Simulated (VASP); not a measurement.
Wanted: the native input for a VASP 6.6.1 run.

```yaml
Task: single point
Functional: LDA
Potentials_or_basis: VASP PAW LDA potentials, release 64 (Ni)
Cutoff: 520 eV
k_mesh: 14 × 14 × 5
Occupations: methfessel-paxton, width 0.001 eV
Spin: no spin polarisation
Dipole_correction: no
Further_INCAR_settings: ALGO = Normal; EDIFF = 1e-07; NBANDS = 22
```

The structure of Ni lies in POSCAR:

```
Ni
1.0
    0.0000000000      1.7619350000      1.7619350000
   -1.7619350000      1.7619350000      0.0000000000
   -3.5238700000     -3.5238700000      3.5238700000
Ni
3
Direct
    0.0000000000      0.0000000000      0.0000000000
    0.3333333333      0.3333333333      0.3333333333
    0.6666666667      0.6666666667      0.6666666667
```

The input as run:

INCAR

```
SYSTEM = Ni
  ALGO = Normal
  EDIFF = 1E-7
  ENCUT = 520
  ISIF = 2
  ISMEAR = 1
  LASPH = .True.
  LCHARG = .False.
  LREAL = .False.
  LWAVE = .False.
  NBANDS = 22
  NELM = 80
  PREC = Accurate
  SIGMA = 0.001
```

KPOINTS

```
k-points
0
Gamma
  14 14 5
  0 0 0
```

Potentials or basis: VASP PAW LDA potentials, release 64 (Ni).

Run with:

```sh
$ cat potpaw_LDA.64/Ni/POTCAR > POTCAR
$ mpirun -np 1 vasp_std > vasp.out
```

It gave:

The pressure is -18.9 GPa and the band gap on the k mesh is zero (band 15 reaches 8.95 eV, above the bottom of band 16 at 8.19 eV).

Caveat: the run has no spin polarisation.

It took 110 s on 1 thread of AMD EPYC 7R43 64-Core Processor (Zen 3) (shared host), peak memory 0.14 GiB.
